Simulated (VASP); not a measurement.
## Fe: electric field gradients with PBE

Fe:

```xyz
2
Lattice="2.4342 0.0000 0.0000 -1.2171 2.1080 0.0000 0.0000 0.0000 3.7267" Properties=species:S:1:pos:R:3 pbc="T T T"
Fe    0.0000    1.4054    0.9317
Fe    1.2171    0.7027    2.7950
```

This cell differs from its parent crystal: zz strain of -3 %.

```yaml
Program: VASP 6.6.1
Task: electric field gradients
Functional: PBE
Potentials_or_basis: VASP PAW PBE potentials, release 64 (Fe)
Cutoff: 520 eV
k_mesh: 17 × 17 × 10
Occupations: fermi-dirac, width 0.08 eV
Spin: no spin polarisation
Dipole_correction: no
Further_INCAR_settings: ALGO = Normal; EDIFF = 1e-08; NBANDS = 15
```

- Pressure: 21.7 GPa
- Band gap on the k mesh: zero (bands 8 and 9 overlap by 1.98 eV)
- Largest electric field gradient by atom: Fe -15.6 V/Å²

Stress tensor (GPa, compression positive):
```
15.81  0.00  0.00
 0.00 15.81  0.00
 0.00  0.00 33.35
```

Levels at points of the mesh, in eV from the Fermi level:
```
           k point  band 4  band 5  band 6  band 7  band 8  band 9  band 10  band 11  band 12  band 13
(0.00, 0.00, 0.00)   -1.85   -1.45   -1.28   -1.28   -1.10   -1.10     0.78     0.78     1.02     9.92
(0.00, 0.00, 0.50)   -2.11   -2.04   -2.04   -2.04   -2.04    0.37     0.37     0.37     0.37    18.71
```

Electric field gradients, principal values (V/Å²):
| atom | least | middle | greatest (by size) |
| --- | --- | --- | --- |
| 1 Fe | 7.822 | 7.823 | -15.645 |
| 2 Fe | 7.822 | 7.823 | -15.645 |

Run time: 32 s on 1 thread of AMD EPYC 9R45 96-Core Processor (Zen 5), on a shared host, peak memory 0.13 GiB.

Caveat: the cell differs from its parent crystal (zz strain of -3 %); the cell stands under pressure; without QUAD_EFG the Cq values of the log hold for a quadrupole moment of 1 mb, not for the nuclei; the run has no spin polarisation. Spin polarisation is off, so any magnetic state and its effect on volume and gap are missing.
